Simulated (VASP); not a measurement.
# MgC2 (P4_2/mnm) in VASP: notebook

Runs on MgC2. Level: PBE. Tasks: single point.

Program: VASP 6.6.1. These are calculated values, not measurements. Logs are shortened: lines on timing, memory, paths and dates and some standing lists are left out, and cuts for length are marked.

## Step 1: The cell of the first run

It takes space group P4_2/mnm (No. 136, tetragonal). The conventional cell has a = 3.947 Å, b = 3.947 Å, c = 4.988 Å, α = 90.00°, β = 90.00°, γ = 90.00°. Mg (site symmetry mmm) has 10 C at 2.16 to 2.86 Å within 2.9 Å. C (site symmetry m2m) has 1 C at 1.25 Å within 1.7 Å.

## Step 2: Single point, PBE

The input, INCAR:

```
PREC     = Accurate       # precision mode
ENCUT    = 600            # plane-wave cutoff, eV
EDIFF    = 1E-6           # SCF threshold, eV
ISMEAR   = 1              # smearing method
SIGMA    = 0.02           # smearing width, eV
LREAL    = F              # projectors in reciprocal space
LASPH    = T              # aspherical terms in the spheres
NELM     = 120            # most SCF steps
ALGO     = Normal         # electronic algorithm
ISIF     = 2              # what is computed and relaxed
LWAVE    = F              # write WAVECAR
LCHARG   = T              # write CHGCAR
GGA      = PE             # functional
LELF     = T              # ELF
LVHAR    = T            
NBANDS   = 19             # bands
GGA_COMPAT= F
```

The input, KPOINTS:

```
regular mesh
0
Gamma
  4 4 4
```

The input, POSCAR:

```
MgC2
1.0
    3.9473445001      0.0000000000      0.0000000000
    0.0000000000      3.9473445001      0.0000000000
    0.0000000000      0.0000000000      4.9878856654
Mg C
2 4
Direct
    0.0000000000      0.0000000000      0.0000000000
    0.5000000000      0.5000000000      0.5000000000
    0.3877623058      0.3877623058      0.0000000000
    0.1122376942      0.8877623058      0.5000000000
    0.6122376942      0.6122376942      0.0000000000
    0.8877623058      0.1122376942      0.5000000000
```

Potentials or basis: VASP PAW PBE potentials, release 64 (Mg, C).

Started as:

```console
> cat potpaw_PBE.64/Mg/POTCAR potpaw_PBE.64/C/POTCAR > POTCAR
> mpirun -np 1 vasp_std > vasp.out
```

OUTCAR:

```text
PREC = Accurate
   ENCUT = 600
   EDIFF = 1E-6
   ISMEAR = 1
   LREAL = F
   LASPH = T
   NELM = 120
   ISIF = 2
   GGA = PE

 ion  position               nearest neighbor table
   1  0.000  0.000  0.000-   3 2.16   5 2.16   4 2.57   6 2.57   4 2.57   6 2.57   5 2.86   5 2.86
                             3 2.86   3 2.86
   2  0.500  0.500  0.500-   4 2.16   6 2.16   5 2.57   3 2.57   3 2.57   5 2.57   4 2.86   6 2.86
                             4 2.86   6 2.86
   3  0.388  0.388  0.000-   5 1.25   1 2.16   2 2.57   2 2.57   1 2.86   1 2.86
   4  0.112  0.888  0.500-   6 1.25   2 2.16   1 2.57   1 2.57   2 2.86   2 2.86
   5  0.612  0.612  0.000-   3 1.25   1 2.16   2 2.57   2 2.57   1 2.86   1 2.86
   6  0.888  0.112  0.500-   4 1.25   2 2.16   1 2.57   1 2.57   2 2.86   2 2.86

  LATTYP: Found a simple tetragonal cell.
 ALAT       =     3.9473445001
 C/A-ratio  =     1.2636053593

  Lattice vectors:

 A1 = (   3.9473445001,   0.0000000000,   0.0000000000)
 A2 = (   0.0000000000,   3.9473445001,   0.0000000000)
 A3 = (   0.0000000000,   0.0000000000,   4.9878856654)

Analysis of symmetry for initial positions (statically):
=====================================================================
 Subroutine PRICEL returns:
 Original cell was already a primitive cell.

 Routine SETGRP: Setting up the symmetry group for a
 simple tetragonal supercell.

 Subroutine GETGRP returns: Found 16 space group operations
 (whereof  8 operations were pure point group operations)
 out of a pool of 16 trial point group operations.

The static configuration has the point symmetry D_2h.
 The point group associated with its full space group is D_4h.

Analysis of symmetry for dynamics (positions and initial velocities):
=====================================================================
 Subroutine PRICEL returns:
 Original cell was already a primitive cell.

 Routine SETGRP: Setting up the symmetry group for a
 simple tetragonal supercell.

 Subroutine GETGRP returns: Found 16 space group operations
 (whereof  8 operations were pure point group operations)
 out of a pool of 16 trial point group operations.

The dynamic configuration has the point symmetry D_2h.
 The point group associated with its full space group is D_4h.

 Subroutine INISYM returns: Found 16 space group operations
 (whereof  8 operations are pure point group operations),
 and found     1 'primitive' translations

----------------------------------------------------------------------------------------

                                     Primitive cell

  volume of cell :      77.7189

[... 96 lines left out ...]
   ISYM   =      2    0-nonsym 1-usesym 2-fastsym
   POTIM  = 0.5000    time-step for ionic-motion
   TEBEG  =    0.0;   TEEND  =   0.0 temperature during run
   PSTRESS=    0.0 pullay stress
   NELECT =      20.0000    total number of electrons
   NUPDOWN=      -1.0000    fix difference up-down
   EMIN   =  10.00;   EMAX   =-10.00  energy-range for DOS
   EFERMI =   0.00;   METHOD = LEGACY
   ISMEAR =     1;   SIGMA  =   0.02  broadening in eV -4-tet -1-fermi 0-gaus
   EFERMI_NEDOS =   21; number of points for ismear=-14 and -15
   IALGO  =     38    algorithm
   IMIX   =      4    mixing-type and parameters
     AMIX     =   0.40;   BMIX     =  1.00
     AMIX_MAG =   1.60;   BMIX_MAG =  1.00
  volume/ion in A,a.u.               =      12.95        87.41
  Fermi-wavevector in a.u.,A,eV,Ry     =   1.041300  1.967772 14.752882  1.084306
  Thomas-Fermi vector in A             =   2.175915
   LORBIT       =      0    0 simple, 1 ext, 2 COOP (PROOUT), +10 PAW based schemes
   GGA     = PE    functional components
   LHFCALC =     F    Hartree Fock is set to
   AEXX    =    0.0000 exact exchange contribution
   IVDW    =     0    specifies the selected vdW correction
   LEPSILON=     F    determine dielectric tensor
   LRPA    =     F    only Hartree local field effects (RPA)
 non-spin polarized calculation
 Methfessel and Paxton  Order N= 1 SIGMA  =   0.02
  energy-cutoff  :      600.00
  volume of cell :       77.72
 maximum number of plane-waves:      2636
 NGX is ok and might be reduce to    32

 number of electron      20.0000001 magnetization

 Free energy of the ion-electron system (eV)
  ---------------------------------------------------
  ext. energy  EPLUGINS =         0.00000000
  ---------------------------------------------------
  free energy    TOTEN  =       -37.38493042 eV

  energy without entropy =      -37.38496666  energy(sigma->0) =      -37.38494250

 E-fermi :   1.1297     XC(G=0):  -9.5119

 val. band max:        1.1128876581   @ k =   0.5000   0.5000   0.5000
 cond. band min:       3.7040115306   @ k =   0.0000   0.0000   0.0000
 fundamental gap:      2.5911238725
 Fermi energy:         1.1297253024

 k-point     1 :       0.0000    0.0000    0.0000
  band No.  band energies     occupation
      1     -11.7923      2.00000
      2     -10.9239      2.00000
      3      -2.3390      2.00000
      4      -1.9213      2.00000
      5      -1.9213      2.00000
      6      -1.8758      2.00000
[... 373 lines left out ...]
      6      -1.5561      2.00000
[... 11 lines left out ...]
     18      11.4902      0.00000
     19      11.6464      0.00000

------------------------ aborting loop because EDIFF is reached ----------------------------------------

  FORCE on cell =-STRESS in cart. coord.  units (eV):
  Direction    XX          YY          ZZ          XY          YZ          ZX
  --------------------------------------------------------------------------------------
  -------------------------------------------------------------------------------------
  Total       -0.0040578     -0.0040578     -0.1621371     -0.0000000      0.0000000      0.0000000
  in kB       -0.0836507     -0.0836507     -3.3424619     -0.0000000      0.0000000      0.0000000
  external PRESSURE =      -1.1699211 kB  Pullay stress =       0.0000000 kB

 VOLUME and BASIS-vectors are now :
 -----------------------------------------------------------------------------
  energy-cutoff  :      600.00
  volume of cell :       77.72
      direct lattice vectors                 reciprocal lattice vectors
     3.947344500  0.000000000  0.000000000     0.253334869  0.000000000  0.000000000
     0.000000000  3.947344500  0.000000000     0.000000000  0.253334869  0.000000000
     0.000000000  0.000000000  4.987885665     0.000000000  0.000000000  0.200485750

 POSITION                                       TOTAL-FORCE (eV/Angst)
 -----------------------------------------------------------------------------------
      0.00000      0.00000      0.00000         0.000000     -0.000000      0.000000
      1.97367      1.97367      2.49394         0.000000     -0.000000      0.000000
      1.53063      1.53063      0.00000        -0.126165     -0.126165     -0.000000
      0.44304      3.50430      2.49394         0.126165     -0.126165     -0.000000
      2.41671      2.41671      0.00000         0.126165      0.126165      0.000000
      3.50430      0.44304      2.49394        -0.126165      0.126165      0.000000
 -----------------------------------------------------------------------------------
    total drift:                                0.000000      0.000000     -0.000000

  FREE ENERGIE OF THE ION-ELECTRON SYSTEM (eV)
  ---------------------------------------------------
  free  energy   TOTEN  =       -37.3849304188 eV

  energy  without entropy=      -37.3849666557  energy(sigma->0) =      -37.38494250
```

OSZICAR:

```text
N       E                     dE             d eps       ncg     rms          rms(c)
DAV:   1     0.546078949987E+02    0.54608E+02   -0.94622E+03   700   0.996E+02
DAV:   2    -0.372803123805E+02   -0.91888E+02   -0.87335E+02   899   0.179E+02
DAV:   3    -0.430564532352E+02   -0.57761E+01   -0.57366E+01   836   0.434E+01
DAV:   4    -0.431192409049E+02   -0.62788E-01   -0.62740E-01   847   0.537E+00
DAV:   5    -0.431200159171E+02   -0.77501E-03   -0.77498E-03   842   0.577E-01    0.117E+01
DAV:   6    -0.379227960535E+02    0.51972E+01   -0.80500E+00   753   0.152E+01    0.539E+00
DAV:   7    -0.373922791883E+02    0.53052E+00   -0.27267E+00   837   0.913E+00    0.246E+00
DAV:   8    -0.373950577693E+02   -0.27786E-02   -0.18128E-01   786   0.227E+00    0.511E-01
DAV:   9    -0.373844724112E+02    0.10585E-01   -0.33112E-02   764   0.994E-01    0.205E-01
DAV:  10    -0.373848984740E+02   -0.42606E-03   -0.17759E-03   826   0.254E-01    0.503E-02
DAV:  11    -0.373849332462E+02   -0.34772E-04   -0.14787E-04   824   0.764E-02    0.203E-02
DAV:  12    -0.373849303116E+02    0.29346E-05   -0.55914E-06   816   0.152E-02    0.778E-03
DAV:  13    -0.373849304188E+02   -0.10720E-06   -0.44764E-06   847   0.128E-02
   1 F= -.37384930E+02 E0= -.37384942E+02  d E =0.362369E-04
```

It took 21 s on 1 thread of Intel Xeon 8481C, shared host; peak memory 0.2 GiB.

What came out:

```
Free energy            : -37.3849 eV
Pressure               : -0.1 GPa
Largest force          : 0.178 eV/Å
Band gap on the k mesh : 2.59 eV (least direct gap 2.97 eV)
```

Forces in eV/Å, atoms in the order of the input:
```
Mg   0.000  0.000  0.000
Mg   0.000  0.000  0.000
C   -0.126 -0.126  0.000
C    0.126 -0.126  0.000
C    0.126  0.126  0.000
C   -0.126  0.126  0.000
```

Stress tensor (GPa, compression positive):
```
-0.01  0.00  0.00
 0.00 -0.01  0.00
 0.00  0.00 -0.33
```

## Step 3: Single point, PBE

The input, INCAR:

```
SYSTEM = MgC2
PREC = Accurate
ENCUT = 600
EDIFF = 1E-6
ISMEAR = 1
SIGMA = 0.02
LREAL = .False.
LASPH = .True.
NELM = 120
ALGO = Normal
ISIF = 2
LWAVE = .False.
LCHARG = .False.
GGA = PE
NBANDS = 19
GGA_COMPAT = .False.
```

The input, KPOINTS:

```
regular mesh
0
Gamma
  4 4 5
  0 0 0
```

POSCAR is that of step 2.

Potentials or basis: VASP PAW PBE potentials, release 64 (Mg, C).

Started as:

```console
> cat potpaw_PBE.64/Mg/POTCAR potpaw_PBE.64/C/POTCAR > POTCAR
> mpirun -np 1 vasp_std > vasp.out
```

It took 33 s on 1 thread of Intel Xeon 8481C, shared host; peak memory 0.2 GiB.

It converged, with:

* Free energy: -37.3849 eV
* Pressure: -0.1 GPa
* Largest force: 0.178 eV/Å
* Band gap on the k mesh: 2.65 eV (least direct gap 2.97 eV)

Forces on the atoms (eV/Å):
```
Mg   0.000  0.000  0.000
Mg   0.000  0.000  0.000
C   -0.126 -0.126  0.000
C    0.126 -0.126  0.000
C    0.126  0.126  0.000
C   -0.126  0.126  0.000
```

Stress tensor (GPa, compression positive):
```
-0.01  0.00  0.00
 0.00 -0.01  0.00
 0.00  0.00 -0.33
```

Levels at points of the mesh, in eV from the valence-band top:
```csv
k point,band 7,band 8,band 9,band 10,band 11,band 12,band 13,band 14
"(0.00, 0.00, 0.00)",-1.29,-0.39,-0.32,-0.32,2.65,5.30,5.66,5.66
"(0.50, 0.00, 0.00)",-1.61,-1.61,-0.26,-0.26,5.43,5.43,5.54,5.54
"(0.50, 0.50, 0.00)",-1.61,-1.61,-0.92,-0.92,3.99,3.99,6.63,6.63
```

A k mesh can miss the band edges.

(Part 1 of 2 ends here.)
